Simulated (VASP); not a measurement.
# TaSi2 (P6_422) in VASP: a series of runs

Runs on TaSi2. Level: PBEsol. Tasks: single point, relaxation of cell and atoms.

Program: VASP 6.6.1. These are calculated values, not measurements. Logs are shortened: lines on timing, memory, paths and dates and some standing lists are left out, and cuts for length are marked.

**1. The cell of the first run**

It takes space group P6_422 (No. 181, hexagonal). The conventional cell has a = 4.761 Å, b = 4.761 Å, c = 6.558 Å, α = 90.00°, β = 90.00°, γ = 120.00°. Within 3.4 Å of Ta (site symmetry 222) lie 10 Si at 2.60 to 2.81 Å and 4 Ta at 3.23 Å. Si (site symmetry 2) has 9 Si at 2.55 to 3.31 Å and 5 Ta at 2.60 to 2.81 Å within 3.4 Å.

**2. Single point, PBEsol**

Input file INCAR:

```
SYSTEM = TaSi2
PREC = Accurate
ENCUT = 500
EDIFF = 1E-6
ISMEAR = 0
SIGMA = 0.1
LREAL = .False.
LASPH = .True.
NELM = 120
ALGO = Normal
ISIF = 2
LWAVE = .False.
LCHARG = .False.
GGA = PS
NBANDS = 38
GGA_COMPAT = .False.
```

Input file KPOINTS:

```
regular mesh
0
Gamma
  9 9 6
  0 0 0
```

Input file POSCAR:

```
TaSi2
1.0
    4.7613605622      0.0000000000      0.0000000000
   -2.3806802811      4.1234592035      0.0000000000
    0.0000000000      0.0000000000      6.5581204410
Ta Si
3 6
Direct
    0.5000000000      0.0000000000      0.0000000000
    0.5000000000      0.5000000000      0.6666666667
    0.0000000000      0.5000000000      0.3333333333
    0.1592624125      0.3185248251      0.0000000000
    0.8407375875      0.1592624125      0.6666666667
    0.6814751749      0.8407375875      0.3333333333
    0.8407375875      0.6814751749      0.0000000000
    0.1592624125      0.8407375875      0.6666666667
    0.3185248251      0.1592624125      0.3333333333
```

Potentials or basis: VASP PAW PBE potentials, release 64 (Ta_pv, Si).

The run is started by

```sh
cat potpaw_PBE.64/Ta_pv/POTCAR potpaw_PBE.64/Si/POTCAR > POTCAR
mpirun -np 1 vasp_std > vasp.out
```

OUTCAR:

```text
SYSTEM = TaSi2
   PREC = Accurate
   ENCUT = 500
   EDIFF = 1E-6
   ISMEAR = 0
   LREAL = .False.
   LASPH = .True.
   NELM = 120
   ISIF = 2
   GGA = PS

 ion  position               nearest neighbor table
   1  0.500  0.000  0.000-   6 2.60   9 2.60   8 2.60   5 2.60   4 2.72   7 2.72   7 2.72   4 2.72
                             4 2.81   7 2.81   2 3.23   2 3.23   3 3.23   3 3.23
   2  0.500  0.500  0.667-   4 2.60   7 2.60   6 2.60   9 2.60   8 2.72   5 2.72   8 2.72   5 2.72
                             8 2.81   5 2.81   1 3.23   1 3.23   3 3.23   3 3.23
   3  0.000  0.500  0.333-   4 2.60   7 2.60   5 2.60   8 2.60   9 2.72   6 2.72   9 2.72   6 2.72
                             6 2.81   9 2.81   1 3.23   1 3.23   2 3.23   2 3.23
   4  0.159  0.319  0.000-   5 2.55   9 2.55   3 2.60   2 2.60   7 2.63   1 2.72   1 2.72   1 2.81
                             7 2.81   7 2.81
   5  0.841  0.159  0.667-   4 2.55   6 2.55   1 2.60   3 2.60   8 2.63   2 2.72   2 2.72   2 2.81
                             8 2.81   8 2.81
   6  0.681  0.841  0.333-   7 2.55   5 2.55   1 2.60   2 2.60   9 2.63   3 2.72   3 2.72   3 2.81
                             9 2.81   9 2.81
   7  0.841  0.681  0.000-   8 2.55   6 2.55   3 2.60   2 2.60   4 2.63   1 2.72   1 2.72   1 2.81
                             4 2.81   4 2.81
   8  0.159  0.841  0.667-   7 2.55   9 2.55   1 2.60   3 2.60   5 2.63   2 2.72   2 2.72   2 2.81
                             5 2.81   5 2.81
   9  0.319  0.159  0.333-   4 2.55   8 2.55   1 2.60   2 2.60   6 2.63   3 2.72   3 2.72   3 2.81
                             6 2.81   6 2.81

  LATTYP: Found a hexagonal cell.
 ALAT       =     4.7613605622
 C/A-ratio  =     1.3773627003

  Lattice vectors:

 A1 = (   4.7613605622,   0.0000000000,   0.0000000000)
 A2 = (  -2.3806802811,   4.1234592035,   0.0000000000)
 A3 = (   0.0000000000,   0.0000000000,   6.5581204410)

Analysis of symmetry for initial positions (statically):
=====================================================================
 Subroutine PRICEL returns:
 Original cell was already a primitive cell.

 Routine SETGRP: Setting up the symmetry group for a
 hexagonal supercell.

 Subroutine GETGRP returns: Found 12 space group operations
 (whereof  4 operations were pure point group operations)
 out of a pool of 24 trial point group operations.

The static configuration has the point symmetry D_2 .
 The point group associated with its full space group is D_6 .

Analysis of symmetry for dynamics (positions and initial velocities):
=====================================================================
 Subroutine PRICEL returns:
 Original cell was already a primitive cell.

 Routine SETGRP: Setting up the symmetry group for a
 hexagonal supercell.

[... 132 lines left out ...]
   EMIN   =  10.00;   EMAX   =-10.00  energy-range for DOS
   EFERMI =   0.00;   METHOD = LEGACY
   ISMEAR =     0;   SIGMA  =   0.10  broadening in eV -4-tet -1-fermi 0-gaus
   EFERMI_NEDOS =   21; number of points for ismear=-14 and -15
   IALGO  =     38    algorithm
   IMIX   =      4    mixing-type and parameters
     AMIX     =   0.40;   BMIX     =  1.00
     AMIX_MAG =   1.60;   BMIX_MAG =  1.00
  volume/ion in A,a.u.               =      14.31        96.54
  Fermi-wavevector in a.u.,A,eV,Ry     =   1.247697  2.357805 21.180833  1.556747
  Thomas-Fermi vector in A             =   2.381817
   LORBIT       =      0    0 simple, 1 ext, 2 COOP (PROOUT), +10 PAW based schemes
   GGA     = PS    functional components
   LHFCALC =     F    Hartree Fock is set to
   AEXX    =    0.0000 exact exchange contribution
   IVDW    =     0    specifies the selected vdW correction
   LEPSILON=     F    determine dielectric tensor
   LRPA    =     F    only Hartree local field effects (RPA)
 non-spin polarized calculation
 Gauss-broadening in eV      SIGMA  =   0.10
  energy-cutoff  :      500.00
  volume of cell :      128.76
 maximum number of plane-waves:      3300
 NGX is ok and might be reduce to    36

 number of electron      57.0000001 magnetization

 Free energy of the ion-electron system (eV)
  ---------------------------------------------------
  ext. energy  EPLUGINS =         0.00000000
  ---------------------------------------------------
  free energy    TOTEN  =       -77.34809138 eV

  energy without entropy =      -77.32566199  energy(sigma->0) =      -77.33687669

 E-fermi :   9.3933     XC(G=0): -12.2022

 val. band max:        9.3828037828   @ k =   0.3333   0.1111   0.5000
 cond. band min:       9.4027929467   @ k =   0.3333   0.2222   0.0000
 fundamental gap:      0.0199891639
 Fermi energy:         9.3932647676

 k-point     1 :       0.0000    0.0000    0.0000
  band No.  band energies     occupation
      1     -24.9002      2.00000
      2     -24.9002      2.00000
      3     -24.8964      2.00000
      4     -24.8241      2.00000
      5     -24.8241      2.00000
      6     -24.7295      2.00000
[... 973 lines left out ...]
     37      12.7448      0.00000
     38      13.1181      0.00000

 [... further k-points ...]

------------------------ aborting loop because EDIFF is reached ----------------------------------------

  FORCE on cell =-STRESS in cart. coord.  units (eV):
  Direction    XX          YY          ZZ          XY          YZ          ZX
  --------------------------------------------------------------------------------------
  -------------------------------------------------------------------------------------
  Total        0.1403903      0.1403903      0.2082252      0.0000000     -0.0000000      0.0000000
  in kB        1.7469297      1.7469297      2.5910260      0.0000000     -0.0000000      0.0000000
  external PRESSURE =       2.0282951 kB  Pullay stress =       0.0000000 kB

 VOLUME and BASIS-vectors are now :
 -----------------------------------------------------------------------------
  energy-cutoff  :      500.00
  volume of cell :      128.76
      direct lattice vectors                 reciprocal lattice vectors
     4.761360562  0.000000000  0.000000000     0.210024002  0.121257414  0.000000000
    -2.380680281  4.123459204  0.000000000     0.000000000  0.242514828  0.000000000
     0.000000000  0.000000000  6.558120441     0.000000000  0.000000000  0.152482713

 POSITION                                       TOTAL-FORCE (eV/Angst)
 -----------------------------------------------------------------------------------
      2.38068      0.00000      0.00000         0.000000     -0.000000      0.000000
      1.19034      2.06173      4.37208         0.000000     -0.000000      0.000000
     -1.19034      2.06173      2.18604         0.000000     -0.000000     -0.000000
     -0.00000      1.31342      0.00000         0.000000     -0.004579      0.000000
      3.62390      0.65671      4.37208         0.003965     -0.002289      0.000000
      1.24322      3.46675      2.18604         0.003965      0.002289      0.000000
      2.38068      2.81004      0.00000         0.000000      0.004579      0.000000
     -1.24322      3.46675      4.37208        -0.003965      0.002289     -0.000000
      1.13746      0.65671      2.18604        -0.003965     -0.002289     -0.000000
 -----------------------------------------------------------------------------------
    total drift:                               -0.000000      0.000000     -0.000000

  FREE ENERGIE OF THE ION-ELECTRON SYSTEM (eV)
  ---------------------------------------------------
  free  energy   TOTEN  =       -77.3480913783 eV

  energy  without entropy=      -77.3256619944  energy(sigma->0) =      -77.33687669
```

OSZICAR:

```text
N       E                     dE             d eps       ncg     rms          rms(c)
DAV:   1     0.373392382650E+03    0.37339E+03   -0.27536E+04  3648   0.137E+03
DAV:   2    -0.604019492476E+02   -0.43379E+03   -0.42188E+03  4148   0.357E+02
DAV:   3    -0.792985168683E+02   -0.18897E+02   -0.18529E+02  4656   0.656E+01
DAV:   4    -0.796405292181E+02   -0.34201E+00   -0.34006E+00  4648   0.865E+00
DAV:   5    -0.796448921069E+02   -0.43629E-02   -0.43604E-02  4536   0.107E+00    0.328E+01
DAV:   6    -0.776461140541E+02    0.19988E+01   -0.71465E+00  4630   0.124E+01    0.152E+01
DAV:   7    -0.773758889064E+02    0.27023E+00   -0.53705E-01  4544   0.363E+00    0.426E+00
DAV:   8    -0.773490390049E+02    0.26850E-01   -0.44883E-02  4718   0.962E-01    0.481E-01
DAV:   9    -0.773482181906E+02    0.82081E-03   -0.27463E-03  4696   0.285E-01    0.243E-01
DAV:  10    -0.773481063715E+02    0.11182E-03   -0.39549E-04  4604   0.115E-01    0.554E-02
DAV:  11    -0.773480932293E+02    0.13142E-04   -0.36458E-05  4632   0.315E-02    0.106E-02
DAV:  12    -0.773480919589E+02    0.12705E-05   -0.28865E-06  3570   0.842E-03    0.334E-03
DAV:  13    -0.773480913783E+02    0.58056E-06   -0.31137E-07  2670   0.292E-03
   1 F= -.77348091E+02 E0= -.77336877E+02  d E =-.224294E-01
```

stdout:

```text
POSCAR found type information on POSCAR TaSi
 POSCAR found :  2 types and       9 ions
 scaLAPACK will be used
 -----------------------------------------------------------------------------
|                                                                             |
|                                                                             |
|     You enforced a specific xc type in the INCAR file but a different       |
|     I HOPE YOU KNOW WHAT YOU ARE DOING!                                     |
|                                                                             |
 -----------------------------------------------------------------------------

 LDA part: xc-table for (Slater+PW92), standard interpolation
 POSCAR, INCAR and KPOINTS ok, starting setup
 FFT: planning ... GRIDC
 FFT: planning ... GRID_SOFT
 FFT: planning ... GRID
 WAVECAR not read
 entering main loop
```

Run time: 2.9 min. Hardware: 1 thread of Oxide Virtual Turin-like, shared host; peak memory 0.3 GiB.

Results:

```
Free energy            : -77.3481 eV
Pressure               : 0.2 GPa
Largest force          : 0.005 eV/Å
Band gap on the k mesh : zero (an odd number of electrons rules out a gap without spin polarisation)
```

Forces on the atoms (eV/Å):
```
Ta   0.000  0.000  0.000
Ta   0.000  0.000  0.000
Ta   0.000  0.000  0.000
Si   0.000 -0.005  0.000
Si   0.004 -0.002  0.000
Si   0.004  0.002  0.000
Si   0.000  0.005  0.000
Si  -0.004  0.002  0.000
Si  -0.004 -0.002  0.000
```

Caveat: the PAW data sets were made with another functional, which shifts forces and pressure a little; spin-orbit coupling is left out, which moves the levels of the heavy elements; an odd number of electrons without spin polarisation forces a metal; a magnetic or distorted state may lie lower.

**3. Relaxation of cell and atoms, PBEsol**

This run uses another cell than the first one, of 14.47 Å³/atom.

Input file INCAR:

```
SYSTEM = TaSi2
ALGO = Normal
EDIFF = 1E-7
EDIFFG = -0.005
ENCUT = 500
GGA = PS
GGA_COMPAT = .FALSE.
IBRION = 2
ISIF = 3
ISMEAR = 0
LASPH = .TRUE.
LCHARG = .FALSE.
LREAL = .FALSE.
LWAVE = .FALSE.
NELM = 120
NELMIN = 4
NSW = 100
PREC = Accurate
SIGMA = 0.1
```

Input file KPOINTS:

```
k-points
0
G
  9 9 6
  0 0 0
```

Input file POSCAR:

```
TaSi2
1.0
    4.7839004637      0.0000000000      0.0000000000
   -2.3919502318      4.1429793307      0.0000000000
    0.0000000000      0.0000000000      6.5700000000
Ta Si
3 6
Direct
    0.5000000000      0.0000000000      0.0000000000
    0.5000000000      0.5000000000      0.6666666667
    0.0000000000      0.5000000000      0.3333333333
    0.1589700000      0.3179400000      0.0000000000
    0.8410300000      0.1589700000      0.6666666667
    0.6820600000      0.8410300000      0.3333333333
    0.8410300000      0.6820600000      0.0000000000
    0.1589700000      0.8410300000      0.6666666667
    0.3179400000      0.1589700000      0.3333333333
```

Potentials or basis: VASP PAW PBE potentials, release 64 (Ta_pv, Si).

The run is started by

```sh
cat potpaw_PBE.64/Ta_pv/POTCAR potpaw_PBE.64/Si/POTCAR > POTCAR
mpirun -np 1 vasp_std > vasp.out
```

OUTCAR:

```text
SYSTEM = TaSi2
   EDIFF = 1E-7
   EDIFFG = -0.005
   ENCUT = 500
   GGA = PS
   IBRION = 2
   ISIF = 3
   ISMEAR = 0
   LASPH = .TRUE.
   LREAL = .FALSE.
   NELM = 120
   NELMIN = 4
   NSW = 100
   PREC = Accurate

 ion  position               nearest neighbor table
   1  0.500  0.000  0.000-   6 2.61   9 2.61   8 2.61   5 2.61   4 2.73   7 2.73   4 2.73   7 2.73
                             4 2.83   7 2.83   2 3.24   2 3.24   3 3.24   3 3.24
   2  0.500  0.500  0.667-   4 2.61   7 2.61   6 2.61   9 2.61   5 2.73   8 2.73   8 2.73   5 2.73
                             8 2.83   5 2.83   1 3.24   1 3.24   3 3.24   3 3.24
   3  0.000  0.500  0.333-   4 2.61   7 2.61   5 2.61   8 2.61   9 2.73   6 2.73   9 2.73   6 2.73
                             6 2.83   9 2.83   1 3.24   1 3.24   2 3.24   2 3.24
   4  0.159  0.318  0.000-   9 2.56   5 2.56   3 2.61   2 2.61   7 2.63   1 2.73   1 2.73   1 2.83
                             7 2.83   7 2.83
   5  0.841  0.159  0.667-   4 2.56   6 2.56   1 2.61   3 2.61   8 2.63   2 2.73   2 2.73   2 2.83
                             8 2.83   8 2.83
   6  0.682  0.841  0.333-   7 2.56   5 2.56   1 2.61   2 2.61   9 2.63   3 2.73   3 2.73   3 2.83
                             9 2.83   9 2.83
   7  0.841  0.682  0.000-   6 2.56   8 2.56   3 2.61   2 2.61   4 2.63   1 2.73   1 2.73   1 2.83
                             4 2.83   4 2.83
   8  0.159  0.841  0.667-   7 2.56   9 2.56   1 2.61   3 2.61   5 2.63   2 2.73   2 2.73   2 2.83
                             5 2.83   5 2.83
   9  0.318  0.159  0.333-   4 2.56   8 2.56   1 2.61   2 2.61   6 2.63   3 2.73   3 2.73   3 2.83
                             6 2.83   6 2.83

  LATTYP: Found a hexagonal cell.
 ALAT       =     4.7839004637
 C/A-ratio  =     1.3733563334
[... 209 lines left out ...]
  external PRESSURE =     -19.1687353 kB  Pullay stress =       0.0000000 kB
[... 245 lines left out ...]
--------------------------------------- Ionic step        7  -------------------------------------------

 number of electron      57.0000001 magnetization

 Free energy of the ion-electron system (eV)
  ---------------------------------------------------
  ext. energy  EPLUGINS =         0.00000000
  ---------------------------------------------------
  free energy    TOTEN  =       -77.34849259 eV

  energy without entropy =      -77.32605103  energy(sigma->0) =      -77.33727181

 E-fermi :   9.3819     XC(G=0): -12.1977

 val. band max:        9.3713612985   @ k =   0.3333   0.1111   0.5000
 cond. band min:       9.3910597930   @ k =   0.3333   0.2222   0.0000
 fundamental gap:      0.0196984944
 Fermi energy:         9.3818507065

 k-point     1 :       0.0000    0.0000    0.0000
  band No.  band energies     occupation
      1     -24.9140      2.00000
      2     -24.9140      2.00000
      3     -24.9102      2.00000
      4     -24.8383      2.00000
      5     -24.8383      2.00000
      6     -24.7440      2.00000
[... 877 lines left out ...]
     33      11.6569      0.00000
     34      11.7871      0.00000

 [... further k-points ...]

------------------------ aborting loop because EDIFF is reached ----------------------------------------

  FORCE on cell =-STRESS in cart. coord.  units (eV):
  Direction    XX          YY          ZZ          XY          YZ          ZX
  --------------------------------------------------------------------------------------
  -------------------------------------------------------------------------------------
  Total        0.0009363      0.0009363      0.0038327      0.0000000     -0.0000000      0.0000000
  in kB        0.0116385      0.0116385      0.0476441      0.0000000     -0.0000000      0.0000000
  external PRESSURE =       0.0236404 kB  Pullay stress =       0.0000000 kB
[... 24 lines left out ...]
  FREE ENERGIE OF THE ION-ELECTRON SYSTEM (eV)
  ---------------------------------------------------
  free  energy   TOTEN  =       -77.3484925859 eV

  energy  without entropy=      -77.3260510261  energy(sigma->0) =      -77.33727181

 reached required accuracy - stopping structural energy minimisation
```

CONTCAR:

```text
TaSi2
   1.00000000000000
     4.7628082208291360   -0.0000000000002542   -0.0000000000000000
    -2.3814041103650085    4.1247129125517015    0.0000000000000000
     0.0000000000000000    0.0000000000000000    6.5607213543545999
  Ta              Si
     3     6
Direct
     0.5000000000000000    1.0000000000000000    0.0000000000000000
     0.5000000000000000    0.5000000000000000    0.6666666667000030
     0.0000000000000000    0.5000000000000000    0.3333333332999970
     0.1592249990516123    0.3184499981032318    0.0000000000000000
     0.8407750009483876    0.1592249990516124    0.6666666667000030
     0.6815500018967684    0.8407750009483876    0.3333333332999970
     0.8407750009483876    0.6815500018967683    0.0000000000000000
     0.1592249990516123    0.8407750009483876    0.6666666667000030
     0.3184499981032317    0.1592249990516123    0.3333333332999970

  0.00000000E+00  0.00000000E+00  0.00000000E+00
  0.00000000E+00  0.00000000E+00  0.00000000E+00
  0.00000000E+00  0.00000000E+00  0.00000000E+00
  0.00000000E+00  0.00000000E+00  0.00000000E+00
  0.00000000E+00  0.00000000E+00  0.00000000E+00
  0.00000000E+00  0.00000000E+00  0.00000000E+00
  0.00000000E+00  0.00000000E+00  0.00000000E+00
  0.00000000E+00  0.00000000E+00  0.00000000E+00
  0.00000000E+00  0.00000000E+00  0.00000000E+00
```

It took 12 min on 1 thread of Oxide Virtual Turin-like, shared host; peak memory 0.31 GiB.

What came out:

| Item | Value |
| --- | --- |
| Free energy | -77.3485 eV |
| Relaxed volume | 14.32 Å³/atom |
| Relaxed cell | a = 4.763 Å, b = 4.763 Å, c = 6.561 Å, α = 90.00°, β = 90.00°, γ = 120.00° |
| Space group after relaxing (to 0.1 Å) | P6_422 (No. 181) |
| Energy gained by relaxing | 1.0 meV/atom |
| Ionic steps | 7 |
| Pressure after relaxing | 0.0 GPa |
| Band gap on the k mesh | zero (an odd number of electrons rules out a gap without spin polarisation) |

Step by step:
```tsv
step	energy change (eV)	largest force (eV/Å)	pressure (GPa)	volume (Å³)
1	0.0000	0.0203	-1.92	130.21
2	0.0096	0.0136	3.07	126.98
3	-0.0082	0.0175	0.04	128.89
4	-0.0086	0.0147	-0.01	128.89
5	-0.0086	0.0151	0.00	128.89
6	-0.0086	0.0056	0.00	128.89
7	-0.0086	0.0001	0.00	128.89
```

Final structure:
```cif
data_structure
_symmetry_space_group_name_H-M 'P 1'
_symmetry_Int_Tables_number 1
_cell_length_a 4.7628
_cell_length_b 4.7628
_cell_length_c 6.5607
_cell_angle_alpha 90.000
_cell_angle_beta 90.000
_cell_angle_gamma 120.000
_cell_volume 128.89
loop_
_atom_site_label
_atom_site_type_symbol
_atom_site_fract_x
_atom_site_fract_y
_atom_site_fract_z
_atom_site_occupancy
Ta1 Ta 0.50000 0.00000 0.00000 1
Ta2 Ta 0.50000 0.50000 0.66667 1
Ta3 Ta 0.00000 0.50000 0.33333 1
Si1 Si 0.15923 0.31845 0.00000 1
Si2 Si 0.84077 0.15922 0.66667 1
Si3 Si 0.68155 0.84077 0.33333 1
Si4 Si 0.84078 0.68155 0.00000 1
Si5 Si 0.15922 0.84077 0.66667 1
Si6 Si 0.31845 0.15922 0.33333 1
```

Caveat: the PAW data sets were made with another functional, which shifts forces and pressure a little; spin-orbit coupling is left out, which moves the levels of the heavy elements; an odd number of electrons without spin polarisation forces a metal; a magnetic or distorted state may lie lower.
